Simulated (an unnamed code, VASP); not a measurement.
## Two plane-wave programs on Cl

```
CELL_PARAMETERS angstrom
9.65489 0.00000 0.00000
0.00000 9.65489 0.00000
0.00000 0.00000 9.65489
ATOMIC_POSITIONS crystal
Cl 0.18263 0.53812 0.65648
Cl 0.15357 0.33324 0.64034
Cl 0.37448 0.34038 0.15515
Cl 0.34441 0.32335 0.95137
Cl 0.26757 0.81357 0.81493
Cl 0.19218 0.00762 0.83144
Cl 0.92095 0.73788 0.96105
Cl 0.89752 0.77820 0.75882
Cl 0.53703 0.35851 0.54776
Cl 0.57851 0.56183 0.55452
Cl 0.90288 0.66924 0.30037
Cl 0.93484 0.46564 0.33776
Cl 0.25931 0.94579 0.31823
Cl 0.26041 0.76392 0.41584
Cl 0.95011 0.14509 0.32928
Cl 0.95302 0.07100 0.52298
Cl 0.61012 0.88625 0.53815
Cl 0.63119 0.89904 0.33207
Cl 0.95433 0.42646 0.97306
Cl 0.97857 0.22125 0.00337
Cl 0.61310 0.05787 0.81600
Cl 0.62369 0.07708 0.02310
Cl 0.53818 0.68790 0.07929
Cl 0.55839 0.62453 0.88279
```

Alike in both runs: functional r2SCAN; dispersion D3(BJ); k mesh 1 × 1 × 1; occupations fermi-dirac, width 0.05 eV; no spin polarisation.

The unnamed code relaxed the structure, and its values are those at the end. VASP's run is a single point on that final structure, the one shown.

```csv
,VASP,unnamed code
version,VASP 6.6.1,unnamed code
potentials or method,"VASP PAW PBE potentials, release 64 (Cl)","scalar-relativistic, plane waves, PAW"
plane-wave cutoff (eV),520,500
valence electrons in the cell,168,168
```

VASP gave:

| Quantity | Value |
| --- | --- |
| rms of the force components (eV/Å) | 0.174 |

Which values does the unnamed code return?

rms of the force components (eV/Å): 0.089.

VASP's potentials were made for PBE, not for r2SCAN. The unnamed code's warnings: dispersion damping borrowed.

Time and hardware:

- unnamed code: 237 s of wall time on 2 threads of an Arm Neoverse V1, started by `dft run input.yaml --threads 2 --pin off --max-ram 5120MiB --backend cpu --events-out ev --progress --plain --runs-dir out`.

Each time is that of a single run on a shared host, so it is rough. The unnamed code's time covers its whole relaxation, of 15 steps. The unnamed code was a development build.
